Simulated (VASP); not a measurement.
Write the native input for VASP 6.6.1 that does the following.

```
Task                   : single point
Functional             : PBE
Potentials or basis    : VASP PAW PBE potentials, release 64 (Al)
Cutoff                 : 400 eV
k mesh                 : 12 × 12 × 1
Occupations            : methfessel-paxton, width 0.1 eV
Spin                   : no spin polarisation
Dipole correction      : yes
Further INCAR settings : ALGO = Normal; EDIFF = 1e-06; NBANDS = 18; NELMDL = -8
```

The structure of Al lies in POSCAR:

```
Al
1.0
    2.8758975697      0.0000000000      0.0000000000
    0.0000000000      2.8758975697      0.0000000000
    0.0000000000      0.0000000000     29.9527145783
Al
6
Direct
    0.0000000000      0.0000000000      0.4960813325
    0.5000000000      0.5000000000      0.5629859882
    0.0000000000      0.0000000000      0.6292930115
    0.5000000000      0.5000000000      0.6966709865
    0.0000000000      0.0000000000      0.7629430971
    0.5000000000      0.5000000000      0.8297804394
```

These files were run (other wordings do the same):

INCAR

```
PREC = Accurate ; ENCUT = 400
EDIFF = 1E-6 ; ISMEAR = 1
SIGMA = 0.1 ; LREAL = False
LASPH = True ; NELM = 120
ALGO = Normal ; ISIF = 2
LWAVE = False ; LCHARG = False
LDIPOL = True ; IDIPOL = 3
DIPOL = 0.5 0.5 0.663 ; GGA = PE
NBANDS = 18 ; GGA_COMPAT = False
NELMDL = -8
```

KPOINTS

```
Automatic mesh
0
Gamma
  12 12 1
```

Potentials or basis: VASP PAW PBE potentials, release 64 (Al).

The run is started by

```bash
$ cat potpaw_PBE.64/Al/POTCAR > POTCAR
$ mpirun -np 1 vasp_std > vasp.out
```

It gave:

- Largest force: 0.012 eV/Å
- Band gap on the k mesh: zero (bands 9 and 10 overlap by 4.45 eV)

It took 4.3 min on 1 thread of Intel(R) Xeon(R) Processor (Emerald Rapids), with other jobs on the host, peak memory 0.28 GiB.
